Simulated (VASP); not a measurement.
# Ga in VASP: a series of runs

The runs below take Ga through electric field gradients, with PBE.

Everything below comes from runs of VASP 6.6.1. Logs are shortened: lines on timing, memory, paths and dates and some standing lists are left out, and cuts for length are marked.

### 1 The cell of the first run

Symmetry: I4/mmm, No. 139, tetragonal system. Conventional cell: a = 2.808 Å, b = 2.808 Å, c = 4.547 Å, α = 90.00°, β = 90.00°, γ = 90.00°. Ga (site symmetry 4/mmm) has 12 Ga at 2.81 to 3.02 Å within 3.7 Å.

### 2 Electric field gradients, PBE (zz strain of +2 %)

The input, INCAR:

```
SYSTEM = Ga
  PREC = Accurate
  ENCUT = 520
  EDIFF = 1E-8
  ISMEAR = -1
  SIGMA = 0.05
  LREAL = .False.
  LASPH = .True.
  NELM = 100
  ALGO = Normal
  ISIF = 2
  LWAVE = .False.
  LCHARG = .False.
  GGA = PE
  LEFG = .True.
  ISYM = 0
  NBANDS = 12
```

The input, KPOINTS:

```
regular mesh
0
Gamma
  14 14 16
  0 0 0
```

The input, POSCAR:

```
Ga
1.0
   -1.4040000000      1.4040000000      2.2735800000
    1.4040000000     -1.4040000000      2.2735800000
    1.4040000000      1.4040000000     -2.2735800000
Ga
1
Direct
    0.0000000000      0.0000000000      0.0000000000
```

Potentials or basis: VASP PAW PBE potentials, release 64 (Ga_d).

Run with:

```console
> cat potpaw_PBE.64/Ga_d/POTCAR > POTCAR
> mpirun -np 1 vasp_std > vasp.out
```

OUTCAR:

```text
SYSTEM = Ga
   PREC = Accurate
   ENCUT = 520
   EDIFF = 1E-8
   ISMEAR = -1
   LREAL = .False.
   LASPH = .True.
   NELM = 100
   ISIF = 2
   GGA = PE
   ISYM = 0

 ion  position               nearest neighbor table
   1  0.000  0.000  0.000-

IMPORTANT INFORMATION: All symmetrisations will be switched off!
NOSYMM: (Re-)initialisation of all symmetry stuff for point group C_1.

----------------------------------------------------------------------------------------

                                     Primitive cell

  volume of cell :      17.9269

  direct lattice vectors                    reciprocal lattice vectors
    -1.404000000  1.404000000  2.273580000     0.000000000  0.356125356  0.219917487
     1.404000000 -1.404000000  2.273580000     0.356125356  0.000000000  0.219917487
     1.404000000  1.404000000 -2.273580000     0.356125356  0.356125356  0.000000000

  length of vectors
     3.018542366  3.018542366  3.018542366     0.418555815  0.418555815  0.503637309

  position of ions in fractional coordinates (direct lattice)
     0.000000000  0.000000000  0.000000000

  ion indices of the primitive-cell ions
   primitive index   ion index
                 1           1

----------------------------------------------------------------------------------------

 KPOINTS: regular mesh

Automatic generation of k-mesh.
 Grid dimensions read from file:
 generate k-points for:   14   14   16

 Generating k-lattice:

  Cartesian coordinates                     Fractional coordinates (reciprocal lattice)
     0.000000000  0.025437525  0.015708392     0.071428571  0.000000000  0.000000000
     0.025437525  0.000000000  0.015708392     0.000000000  0.071428571  0.000000000
     0.022257835  0.022257835  0.000000000     0.000000000  0.000000000  0.062500000

  Length of vectors
     0.029896844  0.029896844  0.031477332

  Shift w.r.t. Gamma in fractional coordinates (k-lattice)
     0.000000000  0.000000000  0.000000000

 -----------------------------------------------------------------------------
|                                                                             |
[... 105 lines left out ...]
   NGX = 11   NGY = 11   NGZ = 11

 number of electron      12.9999992 magnetization

 Free energy of the ion-electron system (eV)
  ---------------------------------------------------
  ext. energy  EPLUGINS =         0.00000000
  ---------------------------------------------------
  free energy    TOTEN  =        -2.87912936 eV

  energy without entropy =       -2.87606077  energy(sigma->0) =       -2.87759506

 E-fermi :   6.0380     XC(G=0): -11.2752

 val. band max:        6.0313554407   @ k =  -0.3571   0.2143   0.2500
 cond. band min:       6.0496492378   @ k =   0.4286  -0.4286   0.3125
 fundamental gap:      0.0182937971
 Fermi energy:         6.0380080494

 k-point     1 :       0.0000    0.0000    0.0000
  band No.  band energies     occupation
      1      -9.0178      2.00000
      2      -8.8678      2.00000
      3      -8.8676      2.00000
      4      -8.8672      2.00000
      5      -8.7106      2.00000
      6      -5.4028      2.00000
      7      18.7981      0.00000
      8      18.8632      0.00000
      9      18.8636      0.00000
     10      22.3036      0.00000
     11      22.4200      0.00000
     12      23.0670      0.00000
[... 331 lines left out ...]
 k-point    24 :       0.0714    0.1429   -0.0000
  band No.  band energies     occupation
      1      -8.9887      2.00000
      2      -8.8889      2.00000
      3      -8.8531      2.00000
      4      -8.8271      2.00000
      5      -8.7245      2.00000
      6      -4.5595      2.00000
      7      13.5587      0.00000
      8      15.8990      0.00000
      9      17.7433      0.00000
     10      20.9050      0.00000
     11      21.7761      0.00000
     12      24.0011      0.00000

 [... further k-points ...]
[... 5 lines left out ...]
  --------------------------------------------------------------------------------------
  -------------------------------------------------------------------------------------
  Total        0.3921062      0.3921061      0.2721290     -0.0012729      0.0035368      0.0035368
  in kB       35.0436873     35.0436841     24.3209757     -0.1137643      0.3160931      0.3160969
  external PRESSURE =      31.4694490 kB  Pullay stress =       0.0000000 kB

 VOLUME and BASIS-vectors are now :
 -----------------------------------------------------------------------------
  energy-cutoff  :      520.00
  volume of cell :       17.93
      direct lattice vectors                 reciprocal lattice vectors
    -1.404000000  1.404000000  2.273580000     0.000000000  0.356125356  0.219917487
     1.404000000 -1.404000000  2.273580000     0.356125356  0.000000000  0.219917487
     1.404000000  1.404000000 -2.273580000     0.356125356  0.356125356  0.000000000

 POSITION                                       TOTAL-FORCE (eV/Angst)
 -----------------------------------------------------------------------------------
      0.00000      0.00000      0.00000         0.000000     -0.000000      0.000000
 -----------------------------------------------------------------------------------
    total drift:                                0.000000     -0.000000      0.000000

  FREE ENERGIE OF THE ION-ELECTRON SYSTEM (eV)
  ---------------------------------------------------
  free  energy   TOTEN  =        -2.8791293635 eV

  energy  without entropy=       -2.8760607655  energy(sigma->0) =       -2.87759506

 Electric field gradients (V/A^2)
---------------------------------------------------------------------
 ion       V_xx      V_yy      V_zz      V_xy      V_xz      V_yz
---------------------------------------------------------------------
   1     -11.463   -11.463    22.926     0.411     0.110     0.110
---------------------------------------------------------------------

 Electric field gradients after diagonalization (V/A^2)
 (convention: |V_zz| > |V_xx| > |V_yy|)
----------------------------------------------------------------------
 ion       V_xx      V_yy      V_zz     asymmetry (V_yy - V_xx)/ V_zz
----------------------------------------------------------------------
   1     -11.874   -11.053    22.926       0.036
----------------------------------------------------------------------

           NMR quadrupolar parameters

 Cq : quadrupolar parameter    Cq=e*Q*V_zz/h
 eta: asymmetry parameters     (V_yy - V_xx)/ V_zz
 Q  : nuclear electric quadrupole moment in mb (millibarn)
----------------------------------------------------------------------
 ion       Cq(MHz)       eta       Q (mb)
----------------------------------------------------------------------
   1       0.055       0.036       1.000
----------------------------------------------------------------------
```

stdout:

```text
POSCAR found type information on POSCAR Ga
 POSCAR found :  1 types and       1 ions
 scaLAPACK will be used
 LDA part: xc-table for (Slater+PW92), standard interpolation
 -----------------------------------------------------------------------------
|                                                                             |
|           W    W    AA    RRRRR   N    N  II  N    N   GGGG   !!!           |
[... 17 lines left out ...]
 FFT: planning ... GRIDC
 FFT: planning ... GRID_SOFT
 FFT: planning ... GRID
 WAVECAR not read
 entering main loop
ion   1

     0.0000481    -0.3810856    -0.1017387   -18.4550064    -0.1017395     0.0000001
     0.0000628    -0.3810797    -0.1017373   -18.4546919    -0.1017382     0.0000001
     0.0000820    -0.3810707    -0.1017353   -18.4542163    -0.1017361     0.0000001
     0.0001070    -0.3810573    -0.1017323   -18.4535008    -0.1017331     0.0000001
```

Run time: 2.6 min. Hardware: 1 thread of Intel Xeon Platinum 8488C (Sapphire Rapids), shared host; peak memory 0.42 GiB.

Results:

| Property | Result |
| --- | --- |
| Free energy | -2.8791 eV |
| Pressure | 3.1 GPa |
| Band gap on the k mesh | zero (an odd number of electrons rules out a gap without spin polarisation) |
| Largest electric field gradient by atom | Ga +22.9 V/Å² |

Levels at points of the mesh, in eV from the Fermi level:
| k point | band 4 | band 5 | band 6 | band 7 | band 8 | band 9 |
| --- | --- | --- | --- | --- | --- | --- |
| (0.00, 0.00, 0.00) | -14.91 | -14.75 | -11.44 | 12.76 | 12.83 | 12.83 |
| (0.50, 0.00, 0.00) | -14.73 | -14.68 | -4.93 | -4.18 | 8.32 | 12.00 |
| (0.00, 0.50, 0.00) | -14.73 | -14.68 | -4.93 | -4.18 | 8.32 | 12.00 |
| (0.50, 0.50, 0.00) | -14.72 | -14.60 | -2.10 | -1.22 | 3.95 | 5.02 |
| (0.00, 0.00, 0.50) | -14.72 | -14.60 | -2.10 | -1.22 | 3.95 | 5.02 |
| (0.50, 0.00, 0.50) | -14.73 | -14.68 | -4.93 | -4.18 | 8.32 | 12.00 |
| (0.00, 0.50, 0.50) | -14.73 | -14.68 | -4.93 | -4.18 | 8.32 | 12.00 |
| (0.50, 0.50, 0.50) | -14.69 | -14.69 | -4.10 | -3.71 | 6.73 | 6.73 |

Electric field gradients, principal values (V/Å²):
```tsv
atom	least	middle	greatest (by size)
1 Ga	-11.053	-11.874	22.926
```

Caveat: the cell differs from its parent crystal (zz strain of +2 %); the cell stands under pressure; without QUAD_EFG the Cq values of the log hold for a quadrupole moment of 1 mb, not for the nuclei.

### 3 Electric field gradients, PBE (equal xy, yz and zx shear strains of +2 %)

The input, INCAR:

```
ALGO = Normal ; EDIFF = 1E-8
ENCUT = 520 ; GGA = PE
ISIF = 2 ; ISMEAR = -1
LASPH = T ; LCHARG = F
LEFG = T ; LREAL = F
LWAVE = F ; NBANDS = 12
NELM = 100 ; PREC = Accurate
SIGMA = 0.05
```

The input, KPOINTS:

```
k-points
0
Gamma
  14 14 16
```

The input, POSCAR:

```
Ga
1.0
   -1.3676700000      1.4122500000      2.2290000000
    1.4122500000     -1.3676700000      2.2290000000
    1.3957500000      1.3957500000     -2.2009200000
Ga
1
Direct
    0.0000000000      0.0000000000      0.0000000000
```

Potentials or basis: VASP PAW PBE potentials, release 64 (Ga_d).

Run with:

```console
> cat potpaw_PBE.64/Ga_d/POTCAR > POTCAR
> mpirun -np 1 vasp_std > vasp.out
```

OUTCAR:

```text
EDIFF = 1E-8
   ENCUT = 520
   GGA = PE
   ISIF = 2
   ISMEAR = -1
   LASPH = T
   LREAL = F
   NELM = 100
   PREC = Accurate

 ion  position               nearest neighbor table
   1  0.000  0.000  0.000-

  Warning from LATTYP: Got some problem with cell dimensions!
  Tried to take original basis but could not verify dimensions!
  LATTYP: Found a base centered monoclinic cell.
 ALAT       =     4.0112159601
 B/A-ratio  =     0.9801019455
 C/A-ratio  =     0.7370326917
 COS(beta)  =    -0.6571784510

  Lattice vectors:

 A1 = (  -0.0280800000,  -2.8080000000,  -0.0280800000)
 A2 = (  -2.8080000000,  -0.0280800000,  -0.0280800000)
 A3 = (   1.3957500000,   1.3957500000,  -2.2009200000)

[... 547 lines left out ...]
  Total        0.5093829      0.5093829      0.4242311     -0.0040415     -0.0277951     -0.0277951
  in kB       46.4493961     46.4493961     38.6846129     -0.3685341     -2.5345706     -2.5345650
  external PRESSURE =      43.8611350 kB  Pullay stress =       0.0000000 kB

 VOLUME and BASIS-vectors are now :
 -----------------------------------------------------------------------------
  energy-cutoff  :      520.00
  volume of cell :       17.57
      direct lattice vectors                 reciprocal lattice vectors
    -1.367670000  1.412250000  2.229000000    -0.005748081  0.353974501  0.220833572
     1.412250000 -1.367670000  2.229000000     0.353974501 -0.005748081  0.220833572
     1.395750000  1.395750000 -2.200920000     0.352669198  0.352669198 -0.007053384

 POSITION                                       TOTAL-FORCE (eV/Angst)
 -----------------------------------------------------------------------------------
      0.00000      0.00000      0.00000         0.000000      0.000000      0.000000
 -----------------------------------------------------------------------------------
    total drift:                                0.000000      0.000000     -0.000000

  FREE ENERGIE OF THE ION-ELECTRON SYSTEM (eV)
  ---------------------------------------------------
  free  energy   TOTEN  =        -2.8721729243 eV

  energy  without entropy=       -2.8697060486  energy(sigma->0) =       -2.87093949

 Electric field gradients (V/A^2)
---------------------------------------------------------------------
 ion       V_xx      V_yy      V_zz      V_xy      V_xz      V_yz
---------------------------------------------------------------------
   1     -10.444   -10.444    20.888     0.051     2.713     2.713
---------------------------------------------------------------------

 Electric field gradients after diagonalization (V/A^2)
 (convention: |V_zz| > |V_xx| > |V_yy|)
----------------------------------------------------------------------
 ion       V_xx      V_yy      V_zz     asymmetry (V_yy - V_xx)/ V_zz
----------------------------------------------------------------------
   1     -10.857   -10.494    21.351       0.017
----------------------------------------------------------------------

           NMR quadrupolar parameters

 Cq : quadrupolar parameter    Cq=e*Q*V_zz/h
 eta: asymmetry parameters     (V_yy - V_xx)/ V_zz
 Q  : nuclear electric quadrupole moment in mb (millibarn)
----------------------------------------------------------------------
 ion       Cq(MHz)       eta       Q (mb)
----------------------------------------------------------------------
   1       0.052       0.017       1.000
----------------------------------------------------------------------
```

Run time: 64 s. Hardware: 1 thread of Intel Xeon Platinum 8488C (Sapphire Rapids), shared host; peak memory 0.28 GiB.

What came out:

```yaml
Free_energy: -2.8722 eV
Pressure: 4.4 GPa
Band_gap_on_the_k_mesh: zero (an odd number of electrons rules out a gap without spin polarisation)
Largest_electric_field_gradient_by_atom: Ga +21.4 V/Å²
```

Stress tensor (GPa, compression positive):
```
 4.64 -0.04 -0.25
-0.04  4.64 -0.25
-0.25 -0.25  3.87
```

Levels at points of the mesh, in eV from the Fermi level:
```tsv
k point	band 2	band 3	band 4	band 5	band 6	band 7	band 8	band 9	band 10	band 11
(0.00, 0.00, 0.00)	-14.95	-14.94	-14.91	-14.78	-11.61	12.69	12.93	13.45	16.23	16.49
(0.50, 0.00, 0.00)	-15.03	-14.93	-14.75	-14.70	-5.14	-4.36	9.09	12.09	13.21	15.74
(0.50, 0.50, 0.00)	-15.13	-14.74	-14.74	-14.63	-2.12	-1.12	3.80	5.04	7.60	8.51
(0.00, 0.00, 0.50)	-15.13	-14.76	-14.73	-14.63	-2.42	-1.55	4.31	5.28	8.39	8.46
(0.50, 0.00, 0.50)	-15.05	-14.92	-14.74	-14.70	-4.80	-4.24	8.44	11.70	12.51	15.66
(0.50, 0.50, 0.50)	-15.14	-14.72	-14.70	-14.70	-3.83	-3.69	6.50	6.64	9.80	10.64
```

Electric field gradients, principal values (V/Å²):
```
atom    least   middle  greatest (by size)
1 Ga  -10.494  -10.857              21.351
```

Caveat: the cell differs from its parent crystal (equal xy, yz and zx shear strains of +2 %); the cell stands under pressure; without QUAD_EFG the Cq values of the log hold for a quadrupole moment of 1 mb, not for the nuclei.

[end of part 1 of 2]

The gap in the log of VASP goes by the Fermi energy; the results here count the filled bands.